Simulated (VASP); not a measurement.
# ZnF2: single point with PBEsol

ZnF2:

```
CELL_PARAMETERS angstrom
0.00000 2.49579 2.49579
2.49579 0.00000 2.49579
2.49579 2.49579 0.00000
ATOMIC_POSITIONS crystal
Zn 0.00000 0.00000 0.00000
F 0.25000 0.25000 0.25000
F 0.75000 0.75000 0.75000
```

| Item | Value |
| --- | --- |
| Program | VASP 6.6.1 |
| Task | single point |
| Functional | PBEsol |
| Potentials or basis | VASP PAW PBE potentials, release 64 (Zn, F) |
| Cutoff | 600 eV |
| k mesh | 8 × 8 × 8 |
| Occupations | fermi-dirac, width 0.02 eV |
| Spin | no spin polarisation |

The pressure is 0.2 GPa. The band gap on the k mesh is 3.34 eV (least direct gap 4.02 eV).

Levels at points of the mesh, in eV from the valence-band top:
```csv
k point,band 10,band 11,band 12,band 13,band 14,band 15,band 16,band 17
"(0.00, 0.00, 0.00)",-1.21,-0.68,-0.68,-0.68,3.34,12.52,12.52,12.52
"(0.50, 0.00, 0.00)",-2.44,-2.44,-0.56,-0.56,7.61,9.99,14.76,14.76
"(0.50, 0.50, 0.00)",-2.61,-0.50,-0.11,-0.11,7.96,10.30,12.29,15.25
```

Wall time 13 s on 1 thread of Intel(R) Xeon(R) Platinum 8488C (Sapphire Rapids), with other jobs on the host, peak memory 0.16 GiB.

Caveat: the structure was generated, so it needn't be the stable form of ZnF2; the PAW data sets were made with another functional, which shifts forces and pressure a little. A k mesh can miss the band edges.
